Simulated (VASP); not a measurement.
A run of VASP 6.6.1 is set up as follows.

INCAR

```
SYSTEM = LiPS3
PREC = Accurate
ENCUT = 750
EDIFF = 1E-6
ISMEAR = 0
SIGMA = 0.15
LREAL = .FALSE.
LASPH = .TRUE.
NELM = 120
ALGO = Normal
ISIF = 2
LWAVE = .FALSE.
LCHARG = .FALSE.
GGA = PE
NBANDS = 21
GGA_COMPAT = .FALSE.
```

The input KPOINTS:

```
Automatic mesh
0
G
  3 3 2
  0 0 0
```

The input POSCAR:

```
LiPS3
1.0
    4.1719435296      0.0000000027      0.0000000000
   -2.0859717671      3.6130090784      0.0000000000
    0.0000000000      0.0000000000      5.8202638013
Li P S
1 1 3
Direct
    0.3333333333      0.6666666667      0.7929985972
    0.6666666667      0.3333333333      0.2391358144
    0.0000000000      0.0000000000     -0.0113428727
    0.3333333333      0.6666666667      0.3501386242
    0.6666666667      0.3333333333      0.6290698369
```

Potentials or basis: VASP PAW PBE potentials, release 64 (Li_sv, P, S).

Command:

```sh
$ cat potpaw_PBE.64/Li_sv/POTCAR potpaw_PBE.64/P/POTCAR potpaw_PBE.64/S/POTCAR > POTCAR
$ mpirun -np 1 vasp_std > vasp.out
```

(1) What does it give for the band gap on the k mesh?

(2) What does it give for the largest force?

(3) What does it give for the pressure?

Results:

(1) zero (bands 13 and 14 overlap by 1.19 eV).

(2) 0.102 eV/Å.

(3) -0.4 GPa.

Caveat: the k points lie up to 0.58 Å⁻¹ apart, too coarse for converged energies and pressures of a metal.

Cost: the PBE single point behind this (5 atoms in its input) took 28 s on one MPI rank of Intel Xeon 8481C. The host was shared with other jobs, which can slow a run.
